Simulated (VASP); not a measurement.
Here is a VASP 6.6.1 calculation.

INCAR

```
SYSTEM = LuH3
PREC     = Accurate       ! precision mode
ENCUT    = 520            ! plane-wave cutoff, eV
EDIFF    = 1E-7           ! SCF threshold, eV
ISMEAR   = -1             ! smearing method
SIGMA    = 0.15           ! smearing width, eV
LREAL    = .FALSE.        ! projectors in reciprocal space
LASPH    = .TRUE.         ! aspherical terms in the spheres
NELM     = 60             ! most SCF steps
ALGO     = Normal         ! electronic algorithm
ISIF     = 2              ! what is computed and relaxed
LWAVE    = .FALSE.        ! write WAVECAR
LCHARG   = .FALSE.        ! write CHGCAR
GGA      = PS             ! functional
NBANDS   = 22             ! bands
```

File KPOINTS:

```
Automatic mesh
0
G
  11 11 11
  0 0 0
```

POSCAR

```
LuH3
1.0
   -1.6740810000      1.6740810000      2.7822020000
    1.6740810000     -1.6740810000      2.7822020000
    1.6740810000      1.6740810000     -2.7822020000
Lu H
1 3
Direct
    0.0000000000      0.0000000000      0.0000000000
    0.7500000000      0.2350664335      0.4850664335
    0.2500000000      0.7500000000      0.5000000000
    0.5000000000      0.5000000000      0.0000000000
```

Potentials or basis: VASP PAW PBE potentials, release 64 (Lu, H).

Launch:

```console
$ cat potpaw_PBE.64/Lu/POTCAR potpaw_PBE.64/H/POTCAR > POTCAR
$ mpirun -np 1 vasp_std > vasp.out
```

Question: Estimate the largest force.

Answer: 0.199 eV/Å.

Question: Estimate the band gap on the k mesh.

Answer: Zero (band 14 reaches 3.55 eV, above the bottom of band 15 at 3.45 eV).

Stress tensor (GPa, compression positive):
```
-2.18  0.00 -0.27
 0.00 -2.28  0.00
-0.27  0.00 -3.06
```

Caveat: the PAW data sets were made with another functional, which shifts forces and pressure a little; spin-orbit coupling is left out, which moves the levels of the heavy elements.

The PBEsol single point behind this (4 atoms in its input) took 6 min on one MPI rank of Intel Xeon Platinum 8375C (Ice Lake). The host was shared with other jobs, which can slow a run.
